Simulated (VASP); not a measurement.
# GaN (Imm2) in VASP: notebook

GaN is run at these levels: r2SCAN; tasks: single point.

All numbers are computed with VASP 6.6.1; they aren't measurements. Logs are shortened: lines on timing, memory, paths and dates and some standing lists are left out, and cuts for length are marked.

## (1) The cell of the first run

It takes space group Imm2 (No. 44, orthorhombic). The conventional cell has a = 3.085 Å, b = 3.276 Å, c = 4.498 Å, α = 90.00°, β = 90.00°, γ = 90.00°. Ga (site symmetry mm2) has 4 N at 1.91 to 1.99 Å within 2.5 Å. N (site symmetry mm2) has 4 Ga at 1.91 to 1.99 Å within 2.5 Å.

## (2) Single point, r2SCAN (strain -0.0600 x Voigt [0, 0, 0, 1, 0, 0])

The input, POSCAR:

```
GaN
1.0
    0.0000000000      2.1814686643      2.1814686643
    2.2489367673     -0.0674681030      2.2489367673
    2.2489367673      2.2489367673     -0.0674681030
Ga N
1 1
Direct
    0.0000000000      0.0000000000      0.0000000000
    0.7500000000      0.7500000000      0.7500000000
```

The input, INCAR.step1:

```
SYSTEM = GaN
ALGO = Normal
EDIFF = 1E-5
ENCUT = 1460
GGA = PE
GGA_COMPAT = .FALSE.
ISMEAR = 0
LASPH = .TRUE.
LCHARG = .FALSE.
LREAL = .FALSE.
LWAVE = .TRUE.
NBANDS = 16
NELM = 120
PREC = Accurate
SIGMA = 0.05
```

The input, INCAR.step2:

```
SYSTEM = GaN
ALGO = Normal
EDIFF = 1E-6
ENCUT = 1460
GGA_COMPAT = .FALSE.
ISIF = 2
ISMEAR = 0
ISTART = 1
LASPH = .TRUE.
LCHARG = .TRUE.
LELF = .TRUE.
LMIXTAU = .TRUE.
LREAL = .FALSE.
LVHAR = .TRUE.
LWAVE = .FALSE.
METAGGA = R2SCAN
NBANDS = 16
NELM = 120
PREC = Accurate
SIGMA = 0.05
```

The input, KPOINTS:

```
k-points
0
G
  10 10 10
  0 0 0
```

Potentials or basis: VASP PAW PBE potentials, release 64 (Ga_d, N_h).

The run is started by

```
cat potpaw_PBE.64/Ga_d/POTCAR potpaw_PBE.64/N_h/POTCAR > POTCAR
cp INCAR.step1 INCAR
mpirun -np 1 vasp_std > vasp.out
cp INCAR.step2 INCAR
mpirun -np 1 vasp_std > vasp.out
```

OUTCAR:

```text
SYSTEM = GaN
   EDIFF = 1E-6
   ENCUT = 1460
   ISIF = 2
   ISMEAR = 0
   ISTART = 1
   LASPH = .TRUE.
   LREAL = .FALSE.
   METAGGA = R2SCAN
   NELM = 120
   PREC = Accurate

 ion  position               nearest neighbor table
   1  0.000  0.000  0.000-   2 1.91   2 1.91   2 1.99   2 1.99
   2  0.750  0.750  0.750-   1 1.91   1 1.91   1 1.99   1 1.99

  LATTYP: Found a body centered orthorhombic cell.
 ALAT       =     3.0850625709
 B/A-ratio  =     1.0618556701
 C/A-ratio  =     1.4579521261

  Lattice vectors:

 A1 = (  -2.2489367673,   0.0674681030,  -2.2489367673)
 A2 = (  -2.2489367673,  -0.0674681030,   2.2489367673)
 A3 = (   2.2489367673,   2.2489367673,  -0.0674681030)

Analysis of symmetry for initial positions (statically):
=====================================================================
 Subroutine PRICEL returns:
 Original cell was already a primitive cell.

 Routine SETGRP: Setting up the symmetry group for a
 body centered orthorhombic supercell.

 Subroutine GETGRP returns: Found  4 space group operations
 (whereof  4 operations were pure point group operations)
 out of a pool of  8 trial point group operations.

The static configuration has the point symmetry C_2v.

Analysis of symmetry for dynamics (positions and initial velocities):
=====================================================================
 Subroutine PRICEL returns:
 Original cell was already a primitive cell.

 Routine SETGRP: Setting up the symmetry group for a
 body centered orthorhombic supercell.

 Subroutine GETGRP returns: Found  4 space group operations
 (whereof  4 operations were pure point group operations)
 out of a pool of  8 trial point group operations.

The dynamic configuration has the point symmetry C_2v.

 Subroutine INISYM returns: Found  4 space group operations
 (whereof  4 operations are pure point group operations),
 and found     1 'primitive' translations

----------------------------------------------------------------------------------------

                                     Primitive cell

  volume of cell :      22.7285

  direct lattice vectors                    reciprocal lattice vectors
     0.000000000  2.181468664  2.181468664    -0.222327283  0.229203384  0.229203384
     2.248936767 -0.067468103  2.248936767     0.222327283 -0.215851731  0.215851731
     2.248936767  2.248936767 -0.067468103     0.222327283  0.215851731 -0.215851731

  length of vectors
     3.085062571  3.181192404  3.181192404     0.393062085  0.377641841  0.377641841

  position of ions in fractional coordinates (direct lattice)
     0.000000000  0.000000000  0.000000000
     0.750000000  0.750000000  0.750000000

  ion indices of the primitive-cell ions
   primitive index   ion index
                 1           1
                 2           2

----------------------------------------------------------------------------------------

 KPOINTS: k-points

Automatic generation of k-mesh.
 Grid dimensions read from file:
 generate k-points for:   10   10   10

 Generating k-lattice:

  Cartesian coordinates                     Fractional coordinates (reciprocal lattice)
    -0.022232728  0.022920338  0.022920338     0.100000000  0.000000000  0.000000000
     0.022232728 -0.021585173  0.021585173     0.000000000  0.100000000  0.000000000
     0.022232728  0.021585173 -0.021585173     0.000000000  0.000000000  0.100000000

  Length of vectors
     0.039306209  0.037764184  0.037764184

  Shift w.r.t. Gamma in fractional coordinates (k-lattice)
     0.000000000  0.000000000  0.000000000

 Subroutine IBZKPT returns following result:
 ===========================================

 Found    171 irreducible k-points:

 Following reciprocal coordinates:
            Coordinates               Weight
  0.000000  0.000000  0.000000      1.000000
  0.100000  0.000000 -0.000000      4.000000
  0.200000  0.000000 -0.000000      4.000000
  0.300000  0.000000  0.000000      4.000000
  0.400000  0.000000  0.000000      4.000000
  0.500000  0.000000  0.000000      2.000000
[... 16 lines left out ...]
 -0.400000  0.200000  0.000000      8.000000
 -0.300000  0.200000  0.000000      8.000000
 [... further k-points ...]
   k-points           NKPTS =    171   k-points in BZ     NKDIM =    171   number of bands    NBANDS=     16
   number of dos      NEDOS =    301   number of ions     NIONS =      2
   total plane-waves  NPLWV =  64000
   dimension x,y,z NGX =    40 NGY =   40 NGZ =   40
   dimension x,y,z NGXF=    80 NGYF=   80 NGZF=   80
   ions per type =               1   1
   NGX,Y,Z   is equivalent  to a cutoff of  21.55, 20.90, 20.90 a.u.
   NGXF,Y,Z  is equivalent  to a cutoff of  43.11, 41.81, 41.81 a.u.
 SYSTEM =  GaN
   PREC   = accura    normal or accurate (medium, high low for compatibility)
   ISTART =      1    job   : 0-new  1-cont  2-samecut
   ICHARG =      0    charge: 1-file 2-atom 10-const
   ISPIN  =      1    spin polarized calculation?
   LNONCOLLINEAR =      F non collinear calculations
   LSORBIT =      F    spin-orbit coupling
   LASPH  =      T    aspherical Exc in radial PAW
   ENCUT  = 1460.0 eV 107.31 Ry   10.36 a.u.   9.61  9.91  9.91*2*pi/ulx,y,z
   NELM   =    120;   NELMIN=  2; NELMDL=  0     # of ELM steps
   EDIFF  = 0.1E-05   stopping-criterion for ELM
   LREAL  =      F    real-space projection
   EDIFFG = 0.1E-04   stopping-criterion for IOM
   NSW    =      0    number of steps for IOM
   IBRION =     -1    ionic relax: 0-MD 1-quasi-New 2-CG
   NFREE  =      0    steps in history (QN), initial steepest desc. (CG)
   ISIF   =      2    stress and relaxation
   ISYM   =      2    0-nonsym 1-usesym 2-fastsym
   POTIM  = 0.5000    time-step for ionic-motion
   TEBEG  =    0.0;   TEEND  =   0.0 temperature during run
   PSTRESS=    0.0 pullay stress
   NELECT =      18.0000    total number of electrons
   NUPDOWN=      -1.0000    fix difference up-down
   EMIN   =  10.00;   EMAX   =-10.00  energy-range for DOS
   EFERMI =   0.00;   METHOD = LEGACY
   ISMEAR =     0;   SIGMA  =   0.05  broadening in eV -4-tet -1-fermi 0-gaus
   EFERMI_NEDOS =   21; number of points for ismear=-14 and -15
   IALGO  =     38    algorithm
   IMIX   =      4    mixing-type and parameters
     AMIX     =   0.40;   BMIX     =  1.00
     AMIX_MAG =   1.60;   BMIX_MAG =  1.00
  volume/ion in A,a.u.               =      11.36        76.69
  Fermi-wavevector in a.u.,A,eV,Ry     =   1.514638  2.862250 31.213499  2.294127
  Thomas-Fermi vector in A             =   2.624269
   LORBIT       =      0    0 simple, 1 ext, 2 COOP (PROOUT), +10 PAW based schemes
   METAGGA = R2SCAN    functional components
   LHFCALC =     F    Hartree Fock is set to
   AEXX    =    0.0000 exact exchange contribution
   IVDW    =     0    specifies the selected vdW correction
   LEPSILON=     F    determine dielectric tensor
   LRPA    =     F    only Hartree local field effects (RPA)
 non-spin polarized calculation
 Gauss-broadening in eV      SIGMA  =   0.05
  energy-cutoff  :     1460.00
  volume of cell :       22.73
 maximum number of plane-waves:      2905
   NGX = 19   NGY = 19   NGZ = 19

 number of electron      18.0000001 magnetization

 Free energy of the ion-electron system (eV)
  ---------------------------------------------------
  ext. energy  EPLUGINS =         0.00000000
  ---------------------------------------------------
  free energy    TOTEN  =       -21.84799232 eV

  energy without entropy =      -21.84799232  energy(sigma->0) =      -21.84799232

 E-fermi :   5.7240     XC(G=0): -12.6665

 val. band max:        5.5222165240   @ k =   0.0000   0.0000   0.0000
 cond. band min:       7.4868950061   @ k =   0.0000   0.0000   0.0000
 fundamental gap:      1.9646784822
 Fermi energy:         5.7240488606

 k-point     1 :       0.0000    0.0000    0.0000
  band No.  band energies     occupation
      1     -11.4190      2.00000
      2      -8.4587      2.00000
      3      -8.4525      2.00000
      4      -8.4479      2.00000
      5      -8.0943      2.00000
      6      -8.0928      2.00000
[... 8 lines left out ...]
     15      24.8196      0.00000
     16      25.3638      0.00000

 k-point     2 :       0.1000    0.0000   -0.0000
  band No.  band energies     occupation
      1     -11.3003      2.00000
      2      -8.4415      2.00000
      3      -8.4320      2.00000
      4      -8.4124      2.00000
      5      -8.0959      2.00000
      6      -8.0956      2.00000
[... 8 lines left out ...]
     15      23.4849      0.00000
     16      24.0699      0.00000

 k-point     3 :       0.2000    0.0000   -0.0000
  band No.  band energies     occupation
      1     -10.9976      2.00000
      2      -8.3974      2.00000
      3      -8.3950      2.00000
      4      -8.2500      2.00000
      5      -8.0987      2.00000
      6      -8.0928      2.00000
[... 8 lines left out ...]
     15      22.4735      0.00000
     16      23.1709      0.00000

 k-point     4 :       0.3000    0.0000    0.0000
  band No.  band energies     occupation
      1     -10.6641      2.00000
      2      -8.3628      2.00000
      3      -8.3574      2.00000
      4      -8.0875      2.00000
      5      -8.0796      2.00000
      6      -7.8451      2.00000
[... 8 lines left out ...]
     15      22.8808      0.00000
     16      23.9083      0.00000
[... 324 lines left out ...]
 k-point    22 :       0.5000    0.2000    0.0000
  band No.  band energies     occupation
      1     -10.3170      2.00000
      2      -8.3273      2.00000
      3      -8.2662      2.00000
      4      -8.1357      2.00000
      5      -8.0328      2.00000
      6      -6.7738      2.00000
[... 8 lines left out ...]
     15      26.1303      0.00000
     16      27.3868      0.00000

 k-point    23 :      -0.4000    0.2000    0.0000
  band No.  band energies     occupation
      1     -10.3106      2.00000
      2      -8.3335      2.00000
      3      -8.2739      2.00000
      4      -8.1036      2.00000
      5      -8.0601      2.00000
      6      -6.6675      2.00000
[... 8 lines left out ...]
     15      25.2651      0.00000
     16      26.3414      0.00000

 k-point    24 :      -0.3000    0.2000    0.0000
  band No.  band energies     occupation
      1     -10.4009      2.00000
      2      -8.3384      2.00000
      3      -8.2962      2.00000
      4      -8.1032      2.00000
      5      -8.0949      2.00000
      6      -7.1481      2.00000
[... 8 lines left out ...]
     15      23.6984      0.00000
     16      26.7961      0.00000

 [... further k-points ...]

------------------------ aborting loop because EDIFF is reached ----------------------------------------

  FORCE on cell =-STRESS in cart. coord.  units (eV):
  Direction    XX          YY          ZZ          XY          YZ          ZX
  --------------------------------------------------------------------------------------
  -------------------------------------------------------------------------------------
  Total        0.2337475      0.2947736      0.2947736      0.0000000      1.7344151      0.0000000
  in kB       16.4773278     20.7791850     20.7791850      0.0000000    122.2624082      0.0000000
  external PRESSURE =      19.3452326 kB  Pullay stress =       0.0000000 kB

 VOLUME and BASIS-vectors are now :
 -----------------------------------------------------------------------------
  energy-cutoff  :     1460.00
  volume of cell :       22.73
      direct lattice vectors                 reciprocal lattice vectors
     0.000000000  2.181468664  2.181468664    -0.222327283  0.229203384  0.229203384
     2.248936767 -0.067468103  2.248936767     0.222327283 -0.215851731  0.215851731
     2.248936767  2.248936767 -0.067468103     0.222327283  0.215851731 -0.215851731

 POSITION                                       TOTAL-FORCE (eV/Angst)
 -----------------------------------------------------------------------------------
      0.00000      0.00000      0.00000         0.534099      0.000000      0.000000
      3.37341      3.27220      3.27220        -0.534099      0.000000     -0.000000
 -----------------------------------------------------------------------------------
    total drift:                                0.000249      0.000000      0.000000

  FREE ENERGIE OF THE ION-ELECTRON SYSTEM (eV)
  ---------------------------------------------------
  free  energy   TOTEN  =       -21.8479923156 eV

  energy  without entropy=      -21.8479923156  energy(sigma->0) =      -21.84799232
```

It took 7.1 min on 1 thread of Intel Xeon 6975P-C (Granite Rapids), shared host; peak memory 0.48 GiB.

Results:

- Free energy: -21.8480 eV
- Pressure: 1.9 GPa
- Largest force: 0.534 eV/Å
- Band gap on the k mesh: 1.96 eV

Forces in eV/Å, atoms in the order of the input:
```
Ga   0.534  0.000  0.000
N   -0.534  0.000  0.000
```

Levels at points of the mesh, in eV from the valence-band top:
```csv
k point,band 6,band 7,band 8,band 9,band 10,band 11,band 12,band 13
"(0.00, 0.00, 0.00)",-13.62,-0.25,-0.15,0.00,1.96,10.18,11.02,11.71
"(0.50, 0.00, 0.00)",-12.37,-7.28,-1.27,-1.27,4.81,9.40,10.35,10.97
"(0.00, 0.50, 0.00)",-12.59,-7.38,-1.02,-0.96,5.31,9.17,10.99,11.53
"(0.50, 0.50, 0.00)",-12.09,-6.37,-2.94,-2.92,3.64,7.15,12.35,14.85
"(0.00, 0.50, 0.50)",-12.12,-6.38,-3.30,-2.55,3.51,7.35,12.49,14.56
```

Caveat: the cell differs from its parent crystal (strain -0.0600 x Voigt [0, 0, 0, 1, 0, 0]); the PAW data sets were made with another functional, which shifts forces and pressure a little.

## (3) Single point, r2SCAN (strain +0.0150 x Voigt [0, 0, 0, 1, 0, 0])

The input, POSCAR:

```
GaN
1.0
    0.0000000000      2.2658037931      2.2658037931
    2.2489367673      0.0168670258      2.2489367673
    2.2489367673      2.2489367673      0.0168670258
Ga N
1 1
Direct
    0.0000000000      0.0000000000      0.0000000000
    0.7500000000      0.7500000000      0.7500000000
```

The input, INCAR.step1:

```
PREC     = Accurate       # precision mode
ENCUT    = 1460           # plane-wave cutoff, eV
ISMEAR   = 0              # smearing method
SIGMA    = 0.05           # smearing width, eV
LREAL    = False          # projectors in reciprocal space
LASPH    = True           # aspherical terms in the spheres
NELM     = 120            # most SCF steps
NBANDS   = 16             # bands
GGA      = PE             # functional
ALGO     = Normal         # electronic algorithm
EDIFF    = 1E-5           # SCF threshold, eV
LWAVE    = True           # write WAVECAR
LCHARG   = False          # write CHGCAR
GGA_COMPAT= False
```

The input, INCAR.step2:

```
PREC     = Accurate       # precision mode
ENCUT    = 1460           # plane-wave cutoff, eV
EDIFF    = 1E-6           # SCF threshold, eV
ISMEAR   = 0              # smearing method
SIGMA    = 0.05           # smearing width, eV
LREAL    = False          # projectors in reciprocal space
LASPH    = True           # aspherical terms in the spheres
NELM     = 120            # most SCF steps
ALGO     = Normal         # electronic algorithm
ISIF     = 2              # what is computed and relaxed
LWAVE    = False          # write WAVECAR
LCHARG   = True           # write CHGCAR
METAGGA  = R2SCAN         # meta-GGA
LMIXTAU  = True         
LELF     = True           # ELF
LVHAR    = True         
NBANDS   = 16             # bands
ISTART   = 1            
GGA_COMPAT= False
```

The input, KPOINTS:

```
regular mesh
0
Gamma
  10 10 10
```

Potentials or basis: VASP PAW PBE potentials, release 64 (Ga_d, N_h).

The run is started by

```
cat potpaw_PBE.64/Ga_d/POTCAR potpaw_PBE.64/N_h/POTCAR > POTCAR
cp INCAR.step1 INCAR
mpirun -np 1 vasp_std > vasp.out
cp INCAR.step2 INCAR
mpirun -np 1 vasp_std > vasp.out
```

Run time: 11 min. Hardware: 1 thread of Intel Xeon Platinum 8488C (Sapphire Rapids), shared host; peak memory 0.48 GiB.

Results (log left out):

| Quantity | Value |
| --- | --- |
| Free energy | -21.8969 eV |
| Pressure | 1.1 GPa |
| Largest force | 0.132 eV/Å |
| Band gap on the k mesh | 2.12 eV |

Forces in eV/Å, atoms in the order of the input:
```
Ga  -0.132  0.000  0.000
N    0.132  0.000  0.000
```

Stress tensor (GPa, compression positive):
```
 1.05  0.00  0.00
 0.00  1.07 -3.04
 0.00 -3.04  1.07
```

Levels at points of the mesh, in eV from the valence-band top:
| k point | band 5 | band 6 | band 7 | band 8 | band 9 | band 10 | band 11 | band 12 | band 13 | band 14 |
| --- | --- | --- | --- | --- | --- | --- | --- | --- | --- | --- |
| (0.00, 0.00, 0.00) | -13.51 | -13.51 | -0.06 | -0.03 | 0.00 | 2.12 | 10.83 | 11.02 | 11.21 | 18.60 |
| (0.50, 0.00, 0.00) | -13.46 | -12.41 | -7.24 | -1.01 | -0.99 | 5.24 | 9.41 | 11.01 | 11.15 | 16.58 |
| (0.00, 0.50, 0.00) | -13.46 | -12.36 | -7.21 | -1.07 | -1.07 | 5.11 | 9.47 | 10.86 | 11.01 | 16.48 |
| (0.50, 0.50, 0.00) | -13.43 | -12.00 | -6.27 | -2.83 | -2.83 | 3.74 | 7.25 | 12.58 | 14.98 | 14.99 |
| (0.00, 0.50, 0.50) | -13.43 | -12.00 | -6.27 | -2.93 | -2.74 | 3.73 | 7.26 | 12.59 | 14.90 | 15.07 |

Caveat: the cell differs from its parent crystal (strain +0.0150 x Voigt [0, 0, 0, 1, 0, 0]); the PAW data sets were made with another functional, which shifts forces and pressure a little.
